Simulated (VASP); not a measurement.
Runs of VASP 6.6.1 on MgSe. Symmetry: F-43m, No. 216, cubic system. The conventional cell has a = 5.947 Å, b = 5.947 Å, c = 5.947 Å, α = 90.00°, β = 90.00°, γ = 90.00°. Mg (site symmetry -43m) has 4 Se at 2.58 Å within 3.4 Å. Se (site symmetry -43m) has 4 Mg at 2.58 Å within 3.4 Å. 

```csv
level,spin,k mesh,cutoff (eV),grid for exact exchange (PRECFOCK),share of exact exchange,screening parameter,gap on the mesh (eV),pressure (GPa)
r2SCAN,off,4 × 4 × 4,660,-,-,-,3.31,-0.1
PBE,off,4 × 4 × 4,600,-,-,-,2.63,1.2
HSE06,off,4 × 4 × 4,520,Normal,0.25,0.2079 1/Å,3.61,(a)
PBE,off,6 × 6 × 6,600,-,-,-,2.64,1.1
PBEsol,off,4 × 4 × 4,600,-,-,-,2.49,-0.1
PBE,"non-collinear, zero start, SOC",4 × 4 × 4,600,-,-,-,-,1.2
r2SCAN,off,6 × 6 × 6,660,-,-,-,(c),(b)
```

Alike in all rows: task single point; potentials or basis VASP PAW PBE potentials, release 64 (Mg, Se); cell as given; smearing gaussian 0.01 eV.

Q: Estimate the missing entries.

A: (a) 0.0; (b) -0.2; (c) 3.32.

Caveats: some runs use coarse meshes; the PAW data sets were made with another functional, which shifts forces and pressure a little (at least some runs).

A k mesh can miss the band edges, and rows without SOC leave out spin-orbit coupling on Se.

Timing: 7 timed runs behind this (inputs of 2 atoms) took 4.5 to 60 s of wall time each (median 21 s), on one MPI rank of Intel Xeon 6975P-C (Granite Rapids). Of these: PBEsol single point, 4.5 s; HSE06 single point, 60 s. Launch command of the longest: `mpirun -np 1 vasp_std > vasp.out`. Each time covers all that its run computed. The hosts were shared with other jobs, which can slow a run.
